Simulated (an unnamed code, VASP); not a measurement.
## CaMg2Ag2: VASP beside the unnamed code

```xyz
5
Lattice="4.3479 0.0000 0.0000 -2.1739 3.7654 0.0000 0.0000 0.0000 7.0426" Properties=species:S:1:pos:R:3 pbc="T T T"
Ca    0.0000    0.0000    0.0000
Mg   -0.0002    2.5104    4.4375
Mg    2.1741    1.2550    2.6050
Ag   -0.0002    2.5104    1.6994
Ag    2.1741    1.2550    5.3432
```

Alike in both runs: task single point; functional r2SCAN; k mesh 9 × 9 × 5; occupations gaussian, width 0.1264 eV; no spin polarisation.

|  | VASP | unnamed code |
| --- | --- | --- |
| version | VASP 6.6.1 | unnamed code |
| potentials or method | VASP PAW PBE potentials, release 64 (Ca_sv, Mg, Ag) | PAW plane waves |
| plane-wave cutoff (eV) | 520 | 500 |
| valence electrons in the cell | 36 | 68 |

|  | VASP | unnamed code | unnamed code less VASP |
| --- | --- | --- | --- |
| pressure (GPa) | 4.3 | 4.4 | +0.08 |
| traceless stress, the component that is largest in VASP (GPa) | -0.77 | -0.77 | +0.004 |
| rms of the force components (eV/Å) | 0.069 | 0.081 | +0.0119 |

VASP's potentials were made for PBE, not for r2SCAN. Atom by atom the forces differ by 0.012 eV/Å (rms over components). With one functional, cell and mesh, what is left measures potentials, basis and numerics. VASP's potentials hold 36 valence electrons a cell and the unnamed code's 68, so a difference there can come from the potentials and not from the codes. The unnamed code's warnings: structure snapped to symmetry.
